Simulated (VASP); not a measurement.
# EuCr2Si2 (P-3m1) in VASP: single point with PBE

Aim: the single point of EuCr2Si2 with PBE.

All numbers are computed with VASP 6.6.1; they aren't measurements. Logs are shortened: lines on timing, memory, paths and dates and some standing lists are left out, and cuts for length are marked.

## (1) The cell of the first run

It takes space group P-3m1 (No. 164, trigonal). The conventional cell has a = 4.175 Å, b = 4.175 Å, c = 7.248 Å, α = 90.00°, β = 90.00°, γ = 120.00°. Eu (site symmetry -3m) has 6 Si at 3.07 Å and 6 Cr at 3.61 Å within 4.0 Å. Si (site symmetry 3m) has 4 Cr at 2.54 to 2.67 Å and 3 Eu at 3.07 Å within 3.3 Å. Within 3.3 Å of Cr (site symmetry 3m) lie 4 Si at 2.54 to 2.67 Å and 3 Cr at 3.06 Å.

## (2) Single point, PBE, collinear spin

INCAR

```
ALGO = Normal ; EDIFF = 1E-6
ENCUT = 520 ; GGA = PE
ISIF = 2 ; ISMEAR = -1
ISPIN = 2 ; KPAR = 2
LASPH = True ; LCHARG = False
LMAXMIX = 6 ; LORBIT = 11
LREAL = False ; LWAVE = False
MAGMOM = 7.23 -0.23 -0.23 3.28 3.28 ; NBANDS = 36
NELM = 150 ; PREC = Accurate
SIGMA = 0.1
```

KPOINTS

```
k-points
0
Gamma
  7 7 4
```

POSCAR

```
EuCr2Si2
1.0
    2.0872953300      3.6152989000      0.0000000000
   -2.0872953300      3.6152989000      0.0000000000
    0.0000000000      0.0000000000      7.2478701600
Eu Si Cr
1 2 2
Direct
    0.0000000000      0.0000000000      0.0000000000
    0.3333300000      0.3333400000      0.2617000000
    0.6666700000      0.6666600000      0.7383000000
    0.3333300000      0.3333400000      0.6298000000
    0.6666700000      0.6666600000      0.3702000000
```

Potentials or basis: VASP PAW PBE potentials, release 64 (Eu, Si, Cr_pv).

On the command line:

```console
$ cat potpaw_PBE.64/Eu/POTCAR potpaw_PBE.64/Si/POTCAR potpaw_PBE.64/Cr_pv/POTCAR > POTCAR
$ mpirun -np 2 vasp_std > vasp.out
```

OUTCAR:

```text
EDIFF = 1E-6
   ENCUT = 520
   GGA = PE
   ISIF = 2
   ISMEAR = -1
   ISPIN = 2
   LASPH = True
   LORBIT = 11
   LREAL = False
   NELM = 150
   PREC = Accurate

 ion  position               nearest neighbor table
   1  0.000  0.000  0.000-   3 3.07   2 3.07   3 3.07   2 3.07   3 3.07   2 3.07
   2  0.333  0.333  0.262-   5 2.54   5 2.54   5 2.54   4 2.67   1 3.07   1 3.07   1 3.07
   3  0.667  0.667  0.738-   4 2.54   4 2.54   4 2.54   5 2.67   1 3.07   1 3.07   1 3.07
   4  0.333  0.333  0.630-   3 2.54   3 2.54   3 2.54   2 2.67   5 3.06   5 3.06   5 3.06
   5  0.667  0.667  0.370-   2 2.54   2 2.54   2 2.54   3 2.67   4 3.06   4 3.06   4 3.06

  LATTYP: Found a hexagonal cell.
 ALAT       =     4.1745883547
 C/A-ratio  =     1.7361879889

  Lattice vectors:

 A1 = (   2.0872953300,  -3.6152989000,   0.0000000000)
 A2 = (   2.0872953300,   3.6152989000,   0.0000000000)
 A3 = (   0.0000000000,   0.0000000000,   7.2478701600)

Analysis of symmetry for initial positions (statically):
=====================================================================
 Subroutine PRICEL returns:
 Original cell was already a primitive cell.

 Routine SETGRP: Setting up the symmetry group for a
 hexagonal supercell.

 Subroutine GETGRP returns: Found  4 space group operations
 (whereof  4 operations were pure point group operations)
 out of a pool of 24 trial point group operations.

The static configuration has the point symmetry C_2h.

Analysis of symmetry for dynamics (positions and initial velocities):
=====================================================================
 Subroutine PRICEL returns:
 Original cell was already a primitive cell.

 Routine SETGRP: Setting up the symmetry group for a
 hexagonal supercell.

 Subroutine GETGRP returns: Found  4 space group operations
 (whereof  4 operations were pure point group operations)
 out of a pool of 24 trial point group operations.

The dynamic configuration has the point symmetry C_2h.

Analysis of structural, dynamic, and magnetic symmetry:
=====================================================================
 Subroutine PRICEL returns:
 Original cell was already a primitive cell.

 Routine SETGRP: Setting up the symmetry group for a
 hexagonal supercell.

 Subroutine GETGRP returns: Found  4 space group operations
 (whereof  4 operations were pure point group operations)
 out of a pool of 24 trial point group operations.

The overall configuration has the point symmetry C_2h.

 Subroutine INISYM returns: Found  4 space group operations
 (whereof  4 operations are pure point group operations),
 and found     1 'primitive' translations

----------------------------------------------------------------------------------------

                                     Primitive cell

  volume of cell :     109.3877

  direct lattice vectors                    reciprocal lattice vectors
     2.087295330  3.615298900  0.000000000     0.239544444  0.138301151  0.000000000
    -2.087295330  3.615298900  0.000000000    -0.239544444  0.138301151  0.000000000
     0.000000000  0.000000000  7.247870160     0.000000000  0.000000000  0.137971567

  length of vectors
     4.174588355  4.174588355  7.247870160     0.276602150  0.276602150  0.137971567

  position of ions in fractional coordinates (direct lattice)
     0.000000000  0.000000000  0.000000000
     0.333330000  0.333340000  0.261700000
     0.666670000  0.666660000  0.738300000
     0.333330000  0.333340000  0.629800000
     0.666670000  0.666660000  0.370200000

  ion indices of the primitive-cell ions
   primitive index   ion index
                 1           1
                 2           2
                 3           3
                 4           4
                 5           5

----------------------------------------------------------------------------------------

 KPOINTS: k-points
[... 22 lines left out ...]

 Following reciprocal coordinates:
            Coordinates               Weight
  0.000000  0.000000  0.000000      1.000000
  0.142857  0.000000  0.000000      4.000000
  0.000000  0.142857  0.000000      2.000000
  0.285714  0.000000  0.000000      4.000000
  0.000000  0.285714  0.000000      2.000000
  0.428571  0.000000  0.000000      4.000000
[... 16 lines left out ...]
  0.285714  0.285714  0.250000      4.000000
  0.000000  0.285714  0.250000      2.000000
 [... further k-points ...]
   k-points           NKPTS =     60   k-points in BZ     NKDIM =     60   number of bands    NBANDS=     36
   number of dos      NEDOS =    301   number of ions     NIONS =      5
   total plane-waves  NPLWV =  55296
   dimension x,y,z NGX =    32 NGY =   32 NGZ =   54
   dimension x,y,z NGXF=    64 NGYF=   64 NGZF=  108
   ions per type =               1   2   2
   NGX,Y,Z   is equivalent  to a cutoff of  12.74, 12.74, 12.39 a.u.
   NGXF,Y,Z  is equivalent  to a cutoff of  25.49, 25.49, 24.77 a.u.
 SYSTEM =  unknown system
   PREC   = accura    normal or accurate (medium, high low for compatibility)
   ISTART =      0    job   : 0-new  1-cont  2-samecut
   ICHARG =      2    charge: 1-file 2-atom 10-const
   ISPIN  =      2    spin polarized calculation?
   LNONCOLLINEAR =      F non collinear calculations
   LSORBIT =      F    spin-orbit coupling
   LASPH  =      T    aspherical Exc in radial PAW
   ENCUT  =  520.0 eV  38.22 Ry    6.18 a.u.   7.76  7.76 13.48*2*pi/ulx,y,z
   NELM   =    150;   NELMIN=  2; NELMDL= -5     # of ELM steps
   EDIFF  = 0.1E-05   stopping-criterion for ELM
   LREAL  =      F    real-space projection
   EDIFFG = 0.1E-04   stopping-criterion for IOM
   NSW    =      0    number of steps for IOM
   IBRION =     -1    ionic relax: 0-MD 1-quasi-New 2-CG
   NFREE  =      0    steps in history (QN), initial steepest desc. (CG)
   ISIF   =      2    stress and relaxation
   ISYM   =      2    0-nonsym 1-usesym 2-fastsym
   POTIM  = 0.5000    time-step for ionic-motion
   TEBEG  =    0.0;   TEEND  =   0.0 temperature during run
   PSTRESS=    0.0 pullay stress
   NELECT =      49.0000    total number of electrons
   NUPDOWN=      -1.0000    fix difference up-down
   EMIN   =  10.00;   EMAX   =-10.00  energy-range for DOS
   EFERMI =   0.00;   METHOD = LEGACY
   ISMEAR =    -1;   SIGMA  =   0.10  broadening in eV -4-tet -1-fermi 0-gaus
   EFERMI_NEDOS =   21; number of points for ismear=-14 and -15
   IALGO  =     38    algorithm
   IMIX   =      4    mixing-type and parameters
     AMIX     =   0.40;   BMIX     =  1.00
     AMIX_MAG =   1.60;   BMIX_MAG =  1.00
  volume/ion in A,a.u.               =      21.88       147.64
  Fermi-wavevector in a.u.,A,eV,Ry     =   1.252614  2.367098 21.348119  1.569043
  Thomas-Fermi vector in A             =   2.386506
   LORBIT       =     11    0 simple, 1 ext, 2 COOP (PROOUT), +10 PAW based schemes
   GGA     = PE    functional components
   LHFCALC =     F    Hartree Fock is set to
   AEXX    =    0.0000 exact exchange contribution
   IVDW    =     0    specifies the selected vdW correction
   LEPSILON=     F    determine dielectric tensor
   LRPA    =     F    only Hartree local field effects (RPA)
 spin polarized calculation
  energy-cutoff  :      520.00
  volume of cell :      109.39
 maximum number of plane-waves:      2973
   NGX = 15   NGY = 15   NGZ = 27

 number of electron      49.0000003 magnetization      12.9395808

 Free energy of the ion-electron system (eV)
  ---------------------------------------------------
  ext. energy  EPLUGINS =         0.00000000
  ---------------------------------------------------
  free energy    TOTEN  =       -41.02323737 eV

  energy without entropy =      -40.87397501  energy(sigma->0) =      -40.94860619

 E-fermi :   4.6275     XC(G=0): -10.1043

 val. band max:        4.6200006442   @ k =   0.1429  -0.2857   0.2500
 cond. band min:       4.6565755339   @ k =   0.4286   0.0000   0.0000
 fundamental gap:      0.0365748897
 Fermi energy:         4.6275222985

 spin component 1

 k-point     1 :       0.0000    0.0000    0.0000
  band No.  band energies     occupation
      1     -39.3604      1.00000
      2     -39.3263      1.00000
      3     -39.3073      1.00000
      4     -39.3073      1.00000
      5     -39.2801      1.00000
      6     -39.2801      1.00000
[... 925 lines left out ...]
     35       6.2596      0.00000
     36       7.9347      0.00000

 [... further k-points ...]

 spin component 2

 k-point     1 :       0.0000    0.0000    0.0000
  band No.  band energies     occupation
      1     -36.1985      1.00000
      2     -36.1984      1.00000
      3     -36.1684      1.00000
      4     -36.1684      1.00000
      5     -36.1448      1.00000
      6     -36.1071      1.00000
[... 925 lines left out ...]
     35       9.1103      0.00000
     36       9.3931      0.00000

 [... further k-points ...]

------------------------ aborting loop because EDIFF is reached ----------------------------------------

  FORCE on cell =-STRESS in cart. coord.  units (eV):
  Direction    XX          YY          ZZ          XY          YZ          ZX
  --------------------------------------------------------------------------------------
  -------------------------------------------------------------------------------------
  Total       -2.2328379     -2.2324801     -3.4089803      0.0003071      0.0000567     -0.0000983
  in kB      -32.7038793    -32.6986378    -49.9305741      0.0044976      0.0008311     -0.0014394
  external PRESSURE =     -38.4443637 kB  Pullay stress =       0.0000000 kB

 VOLUME and BASIS-vectors are now :
 -----------------------------------------------------------------------------
  energy-cutoff  :      520.00
  volume of cell :      109.39
      direct lattice vectors                 reciprocal lattice vectors
     2.087295330  3.615298900  0.000000000     0.239544444  0.138301151  0.000000000
    -2.087295330  3.615298900  0.000000000    -0.239544444  0.138301151  0.000000000
     0.000000000  0.000000000  7.247870160     0.000000000  0.000000000  0.137971567

 POSITION                                       TOTAL-FORCE (eV/Angst)
 -----------------------------------------------------------------------------------
      0.00000      0.00000      0.00000         0.000000      0.000000      0.000000
     -0.00002      2.41021      1.89677         0.000205     -0.000118      0.965101
      0.00002      4.82039      5.35110        -0.000205      0.000118     -0.965101
     -0.00002      2.41021      4.56471         0.000215     -0.000124     -0.169595
      0.00002      4.82039      2.68316        -0.000215      0.000124      0.169595
 -----------------------------------------------------------------------------------
    total drift:                               -0.000000     -0.000000      0.000000

  FREE ENERGIE OF THE ION-ELECTRON SYSTEM (eV)
  ---------------------------------------------------
  free  energy   TOTEN  =       -41.0232373715 eV

  energy  without entropy=      -40.8739750109  energy(sigma->0) =      -40.94860619

 total charge

# of ion       s       p       d       f       tot
--------------------------------------------------
    1        2.041   5.743   0.399   6.488  14.671
    2        0.780   0.913   0.000   0.000   1.693
    3        0.780   0.913   0.000   0.000   1.693
    4        0.294   6.202   4.054   0.000  10.550
    5        0.294   6.202   4.054   0.000  10.550
--------------------------------------------------
tot          4.189  19.972   8.508   6.488  39.157

 magnetization (x)

# of ion       s       p       d       f       tot
--------------------------------------------------
    1       -0.015  -0.114   0.076   6.454   6.402
    2       -0.029  -0.176   0.000   0.000  -0.205
    3       -0.029  -0.176   0.000   0.000  -0.205
    4        0.031   0.018   3.086   0.000   3.135
    5        0.031   0.018   3.086   0.000   3.135
--------------------------------------------------
tot         -0.011  -0.430   6.249   6.454  12.262
```

It took 6.9 min on 2 MPI ranks of AMD EPYC 9R45 (Zen 5), shared host; peak memory 0.53 GiB.

What came out:

* Free energy: -41.0232 eV
* Pressure: -3.8 GPa
* Largest force: 0.965 eV/Å
* Net moment: 12.94 μB per cell
* Site moments: Eu +6.40; Si -0.20; Cr +3.13 μB
* Valence electrons inside the program's atomic spheres: Eu 14.67; Si 1.69; Cr 10.55

Forces in eV/Å, atoms in the order of the input:
```
Eu   0.000  0.000  0.000
Si   0.000  0.000  0.965
Si   0.000  0.000 -0.965
Cr   0.000  0.000 -0.170
Cr   0.000  0.000  0.170
```

Caveat: the cell stands under tension; spin-orbit coupling is left out, which moves the levels of the heavy elements; semilocal functionals describe open f shells poorly, which spoils levels, moments and volumes.
